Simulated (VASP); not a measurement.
# Cu20Te in VASP: single point with PBE

Aim: the single point of Cu20Te with PBE.

Program: VASP 6.6.1. These are calculated values, not measurements. Logs are shortened: lines on timing, memory, paths and dates and some standing lists are left out, and cuts for length are marked.

### 1 The cell of the first run

The cell holds a slab with vacuum, 21 atoms: a = 4.427 Å, b = 4.427 Å, c = 28.436 Å, α = 90.00°, β = 90.00°, γ = 60.00°.

### 2 Single point, PBE

File INCAR:

```
PREC = Accurate ; ENCUT = 520
EDIFF = 1E-7 ; ISMEAR = 0
SIGMA = 0.1 ; LREAL = Auto
LASPH = True ; NELM = 100
ALGO = Normal ; ISIF = 2
LWAVE = False ; LCHARG = False
LDIPOL = True ; IDIPOL = 3
DIPOL = 0.5 0.5 0.538 ; GGA = PE
NBANDS = 129 ; LUSENCCL = False
```

File KPOINTS:

```
regular mesh
0
Gamma
  10 10 1
```

File POSCAR:

```
Cu20Te
1.0
    3.8342865210      2.2137263550      0.0000000000
    0.0000000000      4.4274527101      0.0000000000
    0.0000000000      0.0000000000     28.4356061156
Cu Te
20 1
Direct
    0.0004450413      0.0000000000      0.3153551422
    0.3333333333      0.3328882920      0.3153551422
    0.6662216253      0.6671117080      0.3153551422
    0.3333333333      1.0000000000      0.3882941354
    0.6666666667      0.3333333333      0.3886005586
    0.0000000000      0.6666666667      0.3886005586
    0.6658203377      1.0000000000      0.4620934900
    0.0008463290      0.3324870044      0.4620934900
    0.3333333333      0.6675129956      0.4620934900
   -0.0012395338      1.0000000000      0.5358656389
    0.3333333333      0.3345728671      0.5358656389
    0.6679062004      0.6654271329      0.5358656389
    0.3333333333      0.0000000000      0.6089953861
    0.6666666667      0.3333333333      0.6097837784
    0.0000000000      0.6666666667      0.6097837784
    0.6661422384      1.0000000000      0.6828751662
    0.0005244283      0.3328089050      0.6828751662
    0.3333333333      0.6671910950      0.6828751662
    2.0000000000     -0.3333333333      0.7568680938
    1.6666666667      0.3333333333      0.7568680938
    1.3333333333      0.0000000000      0.7932603251
```

Potentials or basis: VASP PAW PBE potentials, release 64 (Cu, Te).

Launch:

```
> cat potpaw_PBE.64/Cu/POTCAR potpaw_PBE.64/Te/POTCAR > POTCAR
> mpirun -np 1 vasp_std > vasp.out
```

OUTCAR:

```text
PREC = Accurate
   ENCUT = 520
   EDIFF = 1E-7
   ISMEAR = 0
   LREAL = Auto
   LASPH = True
   NELM = 100
   ISIF = 2
   GGA = PE

 ion  position               nearest neighbor table
   1  0.000  0.000  0.315-   4 2.54   2 2.55   3 2.55   6 2.55   5 2.55   3 2.56   2 2.56   2 2.56
                             3 2.56
   2  0.333  0.333  0.315-   4 2.54   1 2.55   3 2.55   6 2.55   5 2.55   3 2.56   1 2.56   3 2.56
                             1 2.56
   3  0.666  0.667  0.315-   4 2.54   1 2.55   2 2.55   5 2.55   6 2.55   1 2.56   2 2.56   2 2.56
                             1 2.56
   4  0.333  0.000  0.388-   1 2.54   2 2.54   3 2.54   6 2.56   5 2.56   5 2.56   6 2.56   5 2.56
                             6 2.56   8 2.56   7 2.56   9 2.56
   5  0.667  0.333  0.389-   1 2.55   3 2.55   2 2.55   6 2.56   6 2.56   6 2.56   4 2.56   4 2.56
                             4 2.56   7 2.56   8 2.56   9 2.56
   6  0.000  0.667  0.389-   1 2.55   2 2.55   3 2.55   5 2.56   5 2.56   5 2.56   4 2.56   4 2.56
                             4 2.56   9 2.56   8 2.56   7 2.56
   7  0.666  0.000  0.462-   8 2.55   9 2.55   9 2.56   9 2.56   8 2.56   8 2.56   5 2.56   6 2.56
                             4 2.56  10 2.56  12 2.57  11 2.57
   8  0.001  0.332  0.462-   7 2.55   9 2.55   9 2.56   7 2.56   7 2.56   9 2.56   6 2.56   5 2.56
                             4 2.56  12 2.56  11 2.57  10 2.57
   9  0.333  0.668  0.462-   7 2.55   8 2.55   8 2.56   7 2.56   7 2.56   8 2.56   6 2.56   5 2.56
[... 8 lines left out ...]
                            15 2.56  18 2.57  17 2.57  16 2.57
  14  0.667  0.333  0.610-  17 2.55  16 2.55  18 2.55  15 2.56  15 2.56  15 2.56  13 2.56  13 2.56
                            13 2.56  10 2.57  12 2.57  11 2.57
  15  0.000  0.667  0.610-  18 2.55  16 2.55  17 2.55  14 2.56  14 2.56  14 2.56  13 2.56  13 2.56
                            13 2.56  10 2.57  11 2.57  12 2.57
  16  0.666  0.000  0.683-  14 2.55  15 2.55  18 2.55  17 2.55  17 2.56  18 2.56  18 2.56  17 2.56
                            13 2.57  20 2.57  19 2.57
  17  0.001  0.333  0.683-  14 2.55  15 2.55  18 2.55  16 2.55  16 2.56  18 2.56  18 2.56  16 2.56
                            13 2.57  20 2.57  19 2.57
  18  0.333  0.667  0.683-  15 2.55  14 2.55  17 2.55  16 2.55  16 2.56  17 2.56  17 2.56  16 2.56
                            13 2.57  19 2.57  20 2.57
  19  0.000  0.667  0.757-  20 2.56  20 2.56  20 2.56  18 2.57  16 2.57  17 2.57  21 2.76  21 2.76
                            21 2.76
  20  0.667  0.333  0.757-  19 2.56  19 2.56  19 2.56  17 2.57  16 2.57  18 2.57  21 2.76  21 2.76
                            21 2.76
  21  0.333  0.000  0.793-  19 2.76  20 2.76  20 2.76  19 2.76  20 2.76  19 2.76

  LATTYP: Found a hexagonal cell.
 ALAT       =     4.4274527101
 C/A-ratio  =     6.4225657455

  Lattice vectors:

 A1 = (   0.0000000000,  -4.4274527101,   0.0000000000)
 A2 = (   3.8342865210,   2.2137263550,   0.0000000000)
 A3 = (   0.0000000000,   0.0000000000,  28.4356061156)

Analysis of symmetry for initial positions (statically):
=====================================================================
 Subroutine PRICEL returns:
 Original cell was already a primitive cell.

 Routine SETGRP: Setting up the symmetry group for a
 hexagonal supercell.

 Subroutine GETGRP returns: Found  6 space group operations
 (whereof  2 operations were pure point group operations)
 out of a pool of 24 trial point group operations.

The static configuration has the point symmetry C_1h.
 The point group associated with its full space group is C_3v.

Analysis of symmetry for dynamics (positions and initial velocities):
=====================================================================
 Subroutine PRICEL returns:
 Original cell was already a primitive cell.

 Routine SETGRP: Setting up the symmetry group for a
 hexagonal supercell.

 Subroutine GETGRP returns: Found  6 space group operations
 (whereof  2 operations were pure point group operations)
 out of a pool of 24 trial point group operations.

The dynamic configuration has the point symmetry C_1h.
 The point group associated with its full space group is C_3v.

 Subroutine INISYM returns: Found  6 space group operations
 (whereof  2 operations are pure point group operations),
 and found     1 'primitive' translations

----------------------------------------------------------------------------------------

                                     Primitive cell

  volume of cell :     482.7263

  direct lattice vectors                    reciprocal lattice vectors
[... 77 lines left out ...]

 Found     14 irreducible k-points:

 Following reciprocal coordinates:
            Coordinates               Weight
  0.000000  0.000000  0.000000      1.000000
  0.100000  0.000000  0.000000      6.000000
  0.200000  0.000000  0.000000      6.000000
  0.300000  0.000000  0.000000      6.000000
  0.400000  0.000000  0.000000      6.000000
  0.500000  0.000000  0.000000      3.000000
  0.200000  0.100000  0.000000      6.000000
  0.300000  0.100000  0.000000     12.000000
  0.400000  0.100000  0.000000     12.000000
  0.500000  0.100000  0.000000     12.000000
  0.400000  0.200000  0.000000      6.000000
  0.500000  0.200000  0.000000     12.000000
 -0.400000  0.200000  0.000000      6.000000
 -0.400000  0.300000  0.000000      6.000000
   k-points           NKPTS =     14   k-points in BZ     NKDIM =     14   number of bands    NBANDS=    129
   number of dos      NEDOS =    301   number of ions     NIONS =     21
   total plane-waves  NPLWV = 279936
   dimension x,y,z NGX =    36 NGY =   36 NGZ =  216
   dimension x,y,z NGXF=    72 NGYF=   72 NGZF=  432
   ions per type =              20   1
   NGX,Y,Z   is equivalent  to a cutoff of  13.52, 13.52, 12.63 a.u.
   NGXF,Y,Z  is equivalent  to a cutoff of  27.04, 27.04, 25.26 a.u.
 SYSTEM =  unknown system
   PREC   = accura    normal or accurate (medium, high low for compatibility)
   ISTART =      0    job   : 0-new  1-cont  2-samecut
   ICHARG =      2    charge: 1-file 2-atom 10-const
   ISPIN  =      1    spin polarized calculation?
   LNONCOLLINEAR =      F non collinear calculations
   LSORBIT =      F    spin-orbit coupling
   LASPH  =      T    aspherical Exc in radial PAW
   ENCUT  =  520.0 eV  38.22 Ry    6.18 a.u.   8.23  8.23 52.87*2*pi/ulx,y,z
   NELM   =    100;   NELMIN=  2; NELMDL= -5     # of ELM steps
   EDIFF  = 0.1E-06   stopping-criterion for ELM
   LREAL  =      T    real-space projection
   EDIFFG = 0.1E-05   stopping-criterion for IOM
   NSW    =      0    number of steps for IOM
   IBRION =     -1    ionic relax: 0-MD 1-quasi-New 2-CG
   NFREE  =      0    steps in history (QN), initial steepest desc. (CG)
   ISIF   =      2    stress and relaxation
   ISYM   =      2    0-nonsym 1-usesym 2-fastsym
   POTIM  = 0.5000    time-step for ionic-motion
   TEBEG  =    0.0;   TEEND  =   0.0 temperature during run
   PSTRESS=    0.0 pullay stress
   NELECT =     226.0000    total number of electrons
   NUPDOWN=      -1.0000    fix difference up-down
   EMIN   =  10.00;   EMAX   =-10.00  energy-range for DOS
   EFERMI =   0.00;   METHOD = LEGACY
   ISMEAR =     0;   SIGMA  =   0.10  broadening in eV -4-tet -1-fermi 0-gaus
   EFERMI_NEDOS =   21; number of points for ismear=-14 and -15
   IALGO  =     38    algorithm
   IMIX   =      4    mixing-type and parameters
     AMIX     =   0.40;   BMIX     =  1.00
     AMIX_MAG =   1.60;   BMIX_MAG =  1.00
  volume/ion in A,a.u.               =      22.99       155.12
  Fermi-wavevector in a.u.,A,eV,Ry     =   1.271191  2.402202 21.985999  1.615925
  Thomas-Fermi vector in A             =   2.404137
   LORBIT       =      0    0 simple, 1 ext, 2 COOP (PROOUT), +10 PAW based schemes
   GGA     = PE    functional components
   LHFCALC =     F    Hartree Fock is set to
   AEXX    =    0.0000 exact exchange contribution
   IVDW    =     0    specifies the selected vdW correction
   LEPSILON=     F    determine dielectric tensor
   LRPA    =     F    only Hartree local field effects (RPA)
 non-spin polarized calculation
 Gauss-broadening in eV      SIGMA  =   0.10
  energy-cutoff  :      520.00
  volume of cell :      482.73
 maximum number of plane-waves:     13038
 NGX is ok and might be reduce to    36

 dipolmoment           0.000000      0.000000      0.022760 electrons x Angstroem

 number of electron     225.9999813 magnetization

 dipolmoment           0.000000      0.000000     -0.032953 electrons x Angstroem

 Free energy of the ion-electron system (eV)
  ---------------------------------------------------
  ext. energy  EPLUGINS =         0.00000000
  ---------------------------------------------------
  free energy    TOTEN  =       -76.02341046 eV

  energy without entropy =      -75.98004709  energy(sigma->0) =      -76.00172878

 E-fermi :   2.1595     XC(G=0):  -7.4245

 val. band max:        2.1457241800   @ k =   0.0000   0.0000   0.0000
 cond. band min:       2.1638899310   @ k =   0.4000   0.1000   0.0000
 fundamental gap:      0.0181657510
 Fermi energy:         2.1594715284

 k-point     1 :       0.0000    0.0000    0.0000
  band No.  band energies     occupation
      1      -9.9742      2.00000
      2      -7.0013      2.00000
      3      -6.4263      2.00000
      4      -5.5251      2.00000
      5      -4.4582      2.00000
      6      -3.5040      2.00000
[... 1781 lines left out ...]
    124       6.2438      0.00000
    125       6.5243      0.00000
 [bands above 125 left out]

------------------------ aborting loop because EDIFF is reached ----------------------------------------

 vacuum level on the upper side and lower side of the slab       (xc-potential included)        -0.274         0.102

  FORCE on cell =-STRESS in cart. coord.  units (eV):
  Direction    XX          YY          ZZ          XY          YZ          ZX
  --------------------------------------------------------------------------------------
  -------------------------------------------------------------------------------------
  Total       -0.2534980     -0.2534980      0.5705676      0.0000000     -0.0000000      0.0000000
  in kB       -0.8413644     -0.8413644      1.8937241      0.0000000     -0.0000000      0.0000000
  external PRESSURE =       0.0703317 kB  Pullay stress =       0.0000000 kB

 VOLUME and BASIS-vectors are now :
 -----------------------------------------------------------------------------
  energy-cutoff  :      520.00
  volume of cell :      482.73
      direct lattice vectors                 reciprocal lattice vectors
     3.834286521  2.213726355  0.000000000     0.260804714  0.000000000  0.000000000
     0.000000000  4.427452710  0.000000000    -0.130402357  0.225863508  0.000000000
     0.000000000  0.000000000 28.435606116     0.000000000  0.000000000  0.035167177

 POSITION                                       TOTAL-FORCE (eV/Angst)
 -----------------------------------------------------------------------------------
      0.00171      0.00099      8.96731        -0.001415     -0.000817     -0.020655
      1.27810      2.21176      8.96731         0.000000      0.001634     -0.020655
      2.55448      4.42844      8.96731         0.001415     -0.000817     -0.020655
      1.27810      0.73791     11.04138         0.000000     -0.000000     -0.000327
      2.55619      2.95164     11.05009         0.000000     -0.000000     -0.001087
      0.00000      2.95164     11.05009         0.000000     -0.000000     -0.001087
[... 13 lines left out ...]
      2.55619      2.95164     21.52200         0.000000     -0.000000      0.016983
      1.27810      0.73791     22.55684         0.000000     -0.000000      0.011140
 -----------------------------------------------------------------------------------
    total drift:                               -0.000000     -0.000000      0.010054

  FREE ENERGIE OF THE ION-ELECTRON SYSTEM (eV)
  ---------------------------------------------------
  free  energy   TOTEN  =       -76.0234104648 eV

  energy  without entropy=      -75.9800470897  energy(sigma->0) =      -76.00172878

 vacuum level on the upper side and lower side of the slab         6.485         6.864
```

Wall time 2.5 min (1 × NVIDIA H100 80GB with 1 thread of Intel Xeon 8481C, shared host); peak memory 1.7 GiB.

What came out:

```yaml
Free_energy: -76.0234 eV
Largest_force: 0.021 eV/Å
Band_gap_on_the_k_mesh: zero (bands 113 and 114 overlap by 3.56 eV)
```

Forces in eV/Å, atoms in the order of the input:
```
Cu  -0.001 -0.001 -0.021
Cu   0.000  0.002 -0.021
Cu   0.001 -0.001 -0.021
Cu   0.000  0.000  0.000
Cu   0.000  0.000 -0.001
Cu   0.000  0.000 -0.001
Cu   0.001  0.001 -0.001
Cu  -0.001  0.001 -0.001
Cu   0.000 -0.001 -0.001
Cu  -0.001  0.000  0.001
Cu   0.000  0.001  0.001
Cu   0.001  0.000  0.001
Cu   0.000  0.000  0.004
Cu   0.000  0.000 -0.001
Cu   0.000  0.000 -0.001
Cu   0.000  0.000  0.005
Cu   0.000  0.000  0.005
Cu   0.000  0.000  0.005
Cu   0.000  0.000  0.017
Cu   0.000  0.000  0.017
Te   0.000  0.000  0.011
```

Caveat: spin-orbit coupling is left out, which moves the levels of the heavy elements.
